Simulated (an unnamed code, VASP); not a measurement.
# Two plane-wave programs on InSbH2

Contents of INCAR:

```
  PREC = Accurate
  ENCUT = 400
  EDIFF = 1E-6
  ISMEAR = 0
  SIGMA = 0.05
  LREAL = False
  LASPH = True
  NELM = 120
  ALGO = Normal
  ISIF = 2
  LWAVE = False
  LCHARG = False
  LDIPOL = True
  IDIPOL = 3
  DIPOL = 0.5 0.5 0.290
  GGA = PE
  IVDW = 12
  NBANDS = 18
  GGA_COMPAT = False
  NELMDL = -8
```

File KPOINTS:

```
Automatic mesh
0
Gamma
  6 6 1
```

Contents of POSCAR:

```
InSbH2
1.0
    4.6453219063      0.0000000000      0.0000000000
   -2.3226609532      4.0229667796      0.0000000000
    0.0000000000      0.0000000000     18.7745581424
In Sb H
1 1 2
Direct
    0.3333333333      0.6666666667      0.2543100139
    0.6666666667      0.3333333333      0.2130542817
    0.1858081463      0.5929044771      0.3464559908
   -0.1858081463      0.4070955229      0.3464559908
```

Input for the unnamed code:

```yaml
crystal:
  lattice:
    - [4.6453219063, 0.0, 0.0]
    - [-2.3226609532, 4.0229667796, 0.0]
    - [0.0, 0.0, 18.7745581424]
  atoms:
    - { symbol: In, position: [0.3333333333, 0.6666666667, 0.2543100139] }
    - { symbol: Sb, position: [0.6666666667, 0.3333333333, 0.2130542817] }
    - { symbol: H, position: [0.1858081463, 0.5929044771, 0.3464559908] }
    - { symbol: H, position: [-0.1858081463, 0.4070955229, 0.3464559908] }
kpoints:
  mp_grid: { grid: [6, 6, 1] }
hamiltonian:
  xc: pbe
  pseudopotentials: { kind: paw, paw: { folder: soft_1 } }
  dispersion: d3bj
scf:
  occupations: { method: gaussian, width: 0.05 }
  convergence: { dr2_threshold: 1.0e-09 }
output:
  forces: true
  eigenvalues: true
efield:
  axis: 3
  dipole_correction: true
  ramp_width: 0.04
```

Alike in both runs: task single point; functional PBE; dispersion D3(BJ); k mesh 6 × 6 × 1; occupations gaussian, width 0.05 eV; no spin polarisation.

```csv
,VASP,unnamed code
version,VASP 6.6.1,unnamed code
potentials or method,"VASP PAW PBE potentials, release 64 (In_d, Sb, H)","scalar-relativistic, plane waves, PAW"
plane-wave cutoff (eV),400,420
valence electrons in the cell,20,30
```

The unnamed code gave:

```
gap on the k mesh at the Fermi level (eV) : 0.12
rms of the force components (eV/Å)        : 0.655
```

Task: Which values does VASP return?

Result: gap on the k mesh at the Fermi level (eV): 0.11; rms of the force components (eV/Å): 0.653.

Atom by atom the forces differ by 0.003 eV/Å (rms over components). VASP's potentials hold 20 valence electrons a cell and the unnamed code's 30, so a difference there can come from the potentials and not from the codes. The unnamed code's warnings: structure snapped to symmetry.

Neither program's run includes spin-orbit coupling.

Run times:

|  | unnamed code | VASP |
| --- | --- | --- |
| wall time | 6.6 s | not given |
| run on | 1 thread | 1 core |
| processor | Intel Xeon Platinum 8488C (Sapphire Rapids) | Intel Xeon 6975P-C (Granite Rapids) |
| launch command | `dft run input.yaml --threads 1 --pin off --max-ram 3072MiB --backend cpu --events-out ev --progress --plain --runs-dir out` | `mpirun -np 1 vasp_std > vasp.out` |

Each run was timed once on a host shared with other jobs, which can slow it. A time includes anything else that the run computed. The unnamed code was a development build. These times show the scale of the cost.
